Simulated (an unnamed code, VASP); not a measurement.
## Two plane-wave programs on SiO2

```
Si O
1.0
     4.98200    0.00000    0.00000
     0.00000    4.98200    0.00000
     0.00000    0.00000    6.96300
Si O
4 8
Cartesian
  3.9805 1.0015 5.2222
  3.4925 3.4925 3.4815
  1.0015 3.9805 1.7408
  1.4895 1.4895 0.0000
  0.5155 1.1951 5.7227
  1.2959 3.0065 0.5004
  4.4665 3.7869 2.2412
  3.6861 1.9755 3.9819
  3.0065 1.2959 6.4626
  3.7869 4.4665 4.7218
  1.9755 3.6861 2.9811
  1.1951 0.5155 1.2403
```

Alike in both runs: task relaxation of cell and atoms; functional LDA; k mesh 6 × 6 × 4; occupations fermi-dirac, width 0.05 eV; no spin polarisation.

|  | VASP | unnamed code |
| --- | --- | --- |
| version | VASP 6.6.1 | unnamed code |
| potentials or method | VASP PAW LDA potentials, release 64 (Si, O) | unnamed-code PAW |
| plane-wave cutoff (eV) | 600 | 420 |
| valence electrons in the cell | 64 | 64 |

VASP gave:

```
gap on the k mesh at the Fermi level, each at its own relaxed structure (eV)  : 5.57
relaxed volume (Å³/atom)                                                      : 13.78
relaxed length of the cell vector where the two differ most in proportion (Å) : 6.828
```

Question: Estimate the unnamed code's values.

Answer: gap on the k mesh at the Fermi level, each at its own relaxed structure (eV): 5.55; relaxed volume (Å³/atom): 14.02; relaxed length of the cell vector where the two differ most in proportion (Å): 6.875.

LDA's correlation is that of Perdew and Zunger in VASP and of Perdew and Wang (1992) in the unnamed code.

Noted on the unnamed code's run: the plane-wave basis is chosen anew once the cell has moved, so the energies of steps on either side of that aren't comparable.

Wall times: LDA cell relaxation in the unnamed code, 62 s on 4 threads of Intel Xeon Platinum 8259CL (Skylake/Cascade Lake). Each time covers all that its run computed. The hosts were shared, and the unnamed code was a development build.
